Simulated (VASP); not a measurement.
# Be2C (Fm-3m) in VASP: elastic constants with r2SCAN

Aim: the elastic constants of Be2C with r2SCAN.

Everything below comes from runs of VASP 6.6.1. Logs are shortened: lines on timing, memory, paths and dates and some standing lists are left out, and cuts for length are marked.

### Step 1. The cell of the first run

Symmetry: Fm-3m, No. 225, cubic system. Conventional cell: a = 4.321 Å, b = 4.321 Å, c = 4.321 Å, α = 90.00°, β = 90.00°, γ = 90.00°. Within 2.5 Å of Be (site symmetry -43m) lie 4 C at 1.87 Å and 6 Be at 2.16 Å. Within 2.5 Å of C (site symmetry m-3m) lie 8 Be at 1.87 Å.

### Step 2. Elastic constants, r2SCAN

Input file INCAR:

```
ALGO = Normal ; EDIFF = 1E-8
ENCUT = 660 ; GGA_COMPAT = F
IBRION = 6 ; ISIF = 3
ISMEAR = 0 ; LASPH = T
LCHARG = F ; LMIXTAU = T
LREAL = F ; LWAVE = F
METAGGA = R2SCAN ; NBANDS = 11
NELM = 120 ; NFREE = 2
NSW = 1 ; POTIM = 0.015
PREC = Accurate ; SIGMA = 0.01
```

Input file KPOINTS:

```
k-points
0
Gamma
  8 8 8
```

Input file POSCAR:

```
Be2C
1.0
    0.0000000000      2.1604634880      2.1604634880
    2.1604634880      0.0000000000      2.1604634880
    2.1604634880      2.1604634880      0.0000000000
Be C
2 1
Direct
    0.2500000000      0.2500000000      0.2500000000
    0.7500000000      0.7500000000      0.7500000000
    0.0000000000      0.0000000000      0.0000000000
```

Potentials or basis: VASP PAW PBE potentials, release 64 (Be, C).

Run with:

```
cat potpaw_PBE.64/Be/POTCAR potpaw_PBE.64/C/POTCAR > POTCAR
mpirun -np 1 vasp_std > vasp.out
```

OUTCAR:

```text
EDIFF = 1E-8
   ENCUT = 660
   IBRION = 6
   ISIF = 3
   ISMEAR = 0
   LASPH = T
   LREAL = F
   METAGGA = R2SCAN
   NELM = 120
   NFREE = 2
   NSW = 1
   POTIM = 0.015
   PREC = Accurate

 ion  position               nearest neighbor table
   1  0.250  0.250  0.250-   3 1.87   3 1.87   3 1.87   3 1.87   2 2.16   2 2.16   2 2.16   2 2.16
                             2 2.16   2 2.16
   2  0.750  0.750  0.750-   3 1.87   3 1.87   3 1.87   3 1.87   1 2.16   1 2.16   1 2.16   1 2.16
                             1 2.16   1 2.16
   3  0.000  0.000  0.000-   1 1.87   2 1.87   2 1.87   2 1.87   2 1.87   1 1.87   1 1.87   1 1.87

  LATTYP: Found a face centered cubic cell.
 ALAT       =     4.3209269760

  Lattice vectors:

 A1 = (   0.0000000000,   2.1604634880,   2.1604634880)
 A2 = (   2.1604634880,   0.0000000000,   2.1604634880)
 A3 = (   2.1604634880,   2.1604634880,   0.0000000000)

Analysis of symmetry for initial positions (statically):
=====================================================================
 Subroutine PRICEL returns:
 Original cell was already a primitive cell.

 Routine SETGRP: Setting up the symmetry group for a
 face centered cubic supercell.

 Subroutine GETGRP returns: Found 48 space group operations
 (whereof 48 operations were pure point group operations)
 out of a pool of 48 trial point group operations.

The static configuration has the point symmetry O_h .

Analysis of symmetry for dynamics (positions and initial velocities):
=====================================================================
 Subroutine PRICEL returns:
 Original cell was already a primitive cell.

 Routine SETGRP: Setting up the symmetry group for a
 face centered cubic supercell.

 Subroutine GETGRP returns: Found 48 space group operations
 (whereof 48 operations were pure point group operations)
 out of a pool of 48 trial point group operations.

The dynamic configuration has the point symmetry O_h .

 Subroutine INISYM returns: Found 48 space group operations
 (whereof 48 operations are pure point group operations),
 and found     1 'primitive' translations

----------------------------------------------------------------------------------------

                                     Primitive cell

  volume of cell :      20.1684

  direct lattice vectors                    reciprocal lattice vectors
     0.000000000  2.160463488  2.160463488    -0.231431821  0.231431821  0.231431821
     2.160463488  0.000000000  2.160463488     0.231431821 -0.231431821  0.231431821
     2.160463488  2.160463488  0.000000000     0.231431821  0.231431821 -0.231431821

  length of vectors
     3.055356766  3.055356766  3.055356766     0.400851673  0.400851673  0.400851673

  position of ions in fractional coordinates (direct lattice)
     0.250000000  0.250000000  0.250000000
     0.750000000  0.750000000  0.750000000
     0.000000000  0.000000000  0.000000000

  ion indices of the primitive-cell ions
   primitive index   ion index
                 1           1
                 2           2
                 3           3

----------------------------------------------------------------------------------------

 KPOINTS: k-points

Automatic generation of k-mesh.
 Grid dimensions read from file:
 generate k-points for:    8    8    8

 Generating k-lattice:

  Cartesian coordinates                     Fractional coordinates (reciprocal lattice)
    -0.028928978  0.028928978  0.028928978     0.125000000  0.000000000  0.000000000
     0.028928978 -0.028928978  0.028928978     0.000000000  0.125000000  0.000000000
     0.028928978  0.028928978 -0.028928978     0.000000000  0.000000000  0.125000000

  Length of vectors
     0.050106459  0.050106459  0.050106459

  Shift w.r.t. Gamma in fractional coordinates (k-lattice)
     0.000000000  0.000000000  0.000000000

[... 69 lines left out ...]
     AMIX     =   0.40;   BMIX     =  1.00
     AMIX_MAG =   1.60;   BMIX_MAG =  1.00
  volume/ion in A,a.u.               =       6.72        45.37
  Fermi-wavevector in a.u.,A,eV,Ry     =   1.202859  2.273073 19.685844  1.446869
  Thomas-Fermi vector in A             =   2.338628
   LORBIT       =      0    0 simple, 1 ext, 2 COOP (PROOUT), +10 PAW based schemes
   METAGGA = R2SCAN    functional components
   LHFCALC =     F    Hartree Fock is set to
   AEXX    =    0.0000 exact exchange contribution
   IVDW    =     0    specifies the selected vdW correction
   LEPSILON=     F    determine dielectric tensor
   LRPA    =     F    only Hartree local field effects (RPA)
 finite differences with symmetry
 non-spin polarized calculation
 Gauss-broadening in eV      SIGMA  =   0.01
  energy-cutoff  :      660.00
  volume of cell :       20.17
 maximum number of plane-waves:       791
 NGX is ok and might be reduce to    28

--------------------------------------- Ionic step        1  -------------------------------------------

 number of electron       8.0000000 magnetization

 Free energy of the ion-electron system (eV)
  ---------------------------------------------------
  ext. energy  EPLUGINS =         0.00000000
  ---------------------------------------------------
  free energy    TOTEN  =       -19.47549079 eV

  energy without entropy =      -19.47549079  energy(sigma->0) =      -19.47549079

------------------------ aborting loop because EDIFF is reached ----------------------------------------

  FORCE on cell =-STRESS in cart. coord.  units (eV):
  Direction    XX          YY          ZZ          XY          YZ          ZX
  --------------------------------------------------------------------------------------
  -------------------------------------------------------------------------------------
  Total        0.0990903      0.0990903      0.0990903     -0.0000000     -0.0000000      0.0000000
  in kB        7.8717415      7.8717415      7.8717415     -0.0000000     -0.0000000      0.0000000
  external PRESSURE =       7.8717415 kB  Pullay stress =       0.0000000 kB
[... 92 lines left out ...]
  FREE ENERGIE OF THE ION-ELECTRON SYSTEM (eV)
  ---------------------------------------------------
  free  energy   TOTEN  =       -19.4652263180 eV

  energy  without entropy=      -19.4652263180  energy(sigma->0) =      -19.46522632

[... ionic steps 4 to 14 ...]

--------------------------------------- Ionic step       15  -------------------------------------------

 number of electron       8.0000000 magnetization

------------------------ aborting loop because EDIFF is reached ----------------------------------------
[... 69 lines left out ...]
--------------------------------------- Ionic step       17  -------------------------------------------

 number of electron       8.0000000 magnetization

 Free energy of the ion-electron system (eV)
  ---------------------------------------------------
  ext. energy  EPLUGINS =         0.00000000
  ---------------------------------------------------
  free energy    TOTEN  =       -19.47428040 eV

  energy without entropy =      -19.47428040  energy(sigma->0) =      -19.47428040

 E-fermi :   7.8318     XC(G=0): -12.0468

 val. band max:        7.7710812791   @ k =   0.0000   0.0000   0.0000
 cond. band min:       9.2952775530   @ k =   0.5000   0.5000   0.0000
 fundamental gap:      1.5241962739
 Fermi energy:         7.8318222287

 k-point     1 :       0.0000    0.0000    0.0000
  band No.  band energies     occupation
      1      -8.2090      2.00000
      2       7.7666      2.00000
      3       7.7666      2.00000
      4       7.7711      2.00000
      5      12.3990      0.00000
      6      12.4027      0.00000
      7      12.4027      0.00000
      8      15.2335      0.00000
      9      22.1957      0.00000
     10      22.1969      0.00000
     11      22.1969      0.00000
[... 309 lines left out ...]
 k-point    24 :      -0.3750    0.2500    0.1250
  band No.  band energies     occupation
      1      -4.7619      2.00000
      2      -0.6164      2.00000
      3       3.4458      2.00000
      4       4.2487      2.00000
      5      13.4717      0.00000
      6      14.9732      0.00000
      7      18.3928      0.00000
      8      19.3233      0.00000
      9      20.8589      0.00000
     10      22.6788      0.00000
     11      26.6954      0.00000

 [... further k-points ...]

------------------------ aborting loop because EDIFF is reached ----------------------------------------

  FORCE on cell =-STRESS in cart. coord.  units (eV):
  Direction    XX          YY          ZZ          XY          YZ          ZX
  --------------------------------------------------------------------------------------
  -------------------------------------------------------------------------------------
  Total        0.1033516      0.1023201      0.1023201     -0.0000000     -0.0000000      0.0000000
  in kB        8.2102635      8.1283158      8.1283158     -0.0000000     -0.0000000      0.0000000
  external PRESSURE =       8.1556317 kB  Pullay stress =       0.0000000 kB
[... 18 lines left out ...]
  FREE ENERGIE OF THE ION-ELECTRON SYSTEM (eV)
  ---------------------------------------------------
  free  energy   TOTEN  =       -19.4742803967 eV

  energy  without entropy=      -19.4742803967  energy(sigma->0) =      -19.47428040

 INTERNAL STRAIN TENSORS FROM STRAINED CELLS
 ============================================

 INTERNAL STRAIN TENSOR FOR ION    1 for displacements in x,y,z  (eV/Angst):
          X           Y           Z          XY          YZ          ZX
  --------------------------------------------------------------------------------
  x    -0.00000     0.00000    -0.00000    -0.00000     2.47810    -0.00000
  y    -0.00000     0.00000     0.00000     0.00000    -0.00000     2.47808
  z    -0.00000    -0.00000     0.00000     2.47676     0.00000     0.00000

 INTERNAL STRAIN TENSORS FROM DISPLACED ATOMS
 ============================================

 INTERNAL STRAIN TENSOR FOR ION    1 for displacements in x,y,z  (eV/Angst):
          X           Y           Z          XY          YZ          ZX
  --------------------------------------------------------------------------------
  x    -0.00000     0.00000     0.00000     0.00000     2.47904     0.00000
  y     0.00000     0.00000     0.00000     0.00000     0.00000     2.47904
  z     0.00000     0.00000     0.00000     2.47904     0.00000     0.00000

 INTERNAL STRAIN TENSOR FOR ION    3 for displacements in x,y,z  (eV/Angst):
          X           Y           Z          XY          YZ          ZX
  --------------------------------------------------------------------------------
  x     0.00000     0.00000     0.00000     0.00000     0.00000     0.00000
  y     0.00000     0.00000     0.00000     0.00000     0.00000     0.00000
  z     0.00000     0.00000     0.00000     0.00000     0.00000     0.00000

 Eigenvectors and eigenvalues of the dynamical matrix
 ----------------------------------------------------

   1 f  =   21.279818 THz   133.705041 2PiTHz  709.818329 cm-1    88.006217 meV
             X         Y         Z           dx          dy          dz
      1.080232  1.080232  1.080232     0.000000    0.085677   -0.701897
      3.240695  3.240695  3.240695     0.000000   -0.085677    0.701897
      0.000000  0.000000  0.000000    -0.000000   -0.000000    0.000000
[... 43 lines left out ...]
   9 f/i=    0.000350 THz     0.002200 2PiTHz    0.011677 cm-1     0.001448 meV
             X         Y         Z           dx          dy          dz
      1.080232  1.080232  1.080232    -0.080914   -0.541780   -0.000000
      3.240695  3.240695  3.240695    -0.080914   -0.541780   -0.000000
      0.000000  0.000000  0.000000    -0.093403   -0.625405    0.000000

--------------------------------------------------------------------------------------------------------

 ELASTIC MODULI CONTR FROM IONIC RELAXATION (kBar)
 Direction    XX          YY          ZZ          XY          YZ          ZX
 --------------------------------------------------------------------------------
 XX          -0.0000     -0.0000     -0.0000     -0.0000      0.0000     -0.0000
 YY          -0.0000     -0.0000     -0.0000     -0.0000      0.0000     -0.0000
 ZZ          -0.0000     -0.0000     -0.0000     -0.0000      0.0000     -0.0000
 XY          -0.0000     -0.0000     -0.0000    -58.4700      0.0000     -0.0000
 YZ           0.0000      0.0000      0.0000      0.0000    -58.4700      0.0000
 ZX          -0.0000     -0.0000     -0.0000     -0.0000      0.0000    -58.4700
 --------------------------------------------------------------------------------

 TOTAL ELASTIC MODULI (kBar)
 Direction    XX          YY          ZZ          XY          YZ          ZX
 --------------------------------------------------------------------------------
 XX        6042.7554     70.8176     70.8176     -0.0000      0.0000     -0.0000
 YY          70.8176   6042.7554     70.8176      0.0000      0.0000     -0.0000
 ZZ          70.8176     70.8176   6042.7554      0.0000      0.0000     -0.0000
 XY          -0.0000      0.0000      0.0000   2103.5868      0.0000     -0.0000
 YZ           0.0000      0.0000      0.0000      0.0000   2103.5868      0.0000
 ZX          -0.0000     -0.0000     -0.0000     -0.0000      0.0000   2103.5868
 --------------------------------------------------------------------------------
```

Wall time 50 min (1 thread of Oxide Virtual Turin-like, shared host); peak memory 0.19 GiB.

Results:

```yaml
Elastic_constants_C11_C12_C44: 605, 8, 210 GPa
Voigt_bulk_modulus: 207 GPa
Highest_phonon_frequency_at_Γ: 710 cm⁻¹
```

Phonon frequencies in cm⁻¹ (negative: imaginary):
| q point | frequencies |
| --- | --- |
| (0.000, 0.000, 0.000) | 0 0 0 637 637 637 710 710 710 |

Elastic tensor in Voigt notation (GPa, in the Cartesian axes of the cell as first typed):
```
605   8   8   0   0   0
  8 605   8   0   0   0
  8   8 605   0   0   0
  0   0   0 210   0   0
  0   0   0   0 210   0
  0   0   0   0   0 210
```

Clamped-ion elastic tensor (GPa):
```
605   8   8   0   0   0
  8 605   8   0   0   0
  8   8 605   0   0   0
  0   0   0 216   0   0
  0   0   0   0 216   0
  0   0   0   0   0 216
```

Note on the elastic constants: the cell is under a pressure of 0.79 GPa, the mean of the first three numbers on OUTCAR's first "in kB" line. By the convention of its IBRION = 6 tables, VASP leaves the pressure out of the nine constants of the upper-left block (C11, C12, …, C33). The slopes of stress against strain, which give the moduli and decide stability, include it. So 0.79 GPa was added to those nine, and the others, such as C44, are unchanged. That makes C11 605 GPa in place of 604, and the Voigt bulk modulus 207 GPa in place of 206. The table in the OUTCAR excerpt is as VASP printed it.

Caveat: the PAW data sets were made with another functional, which shifts forces and pressure a little.
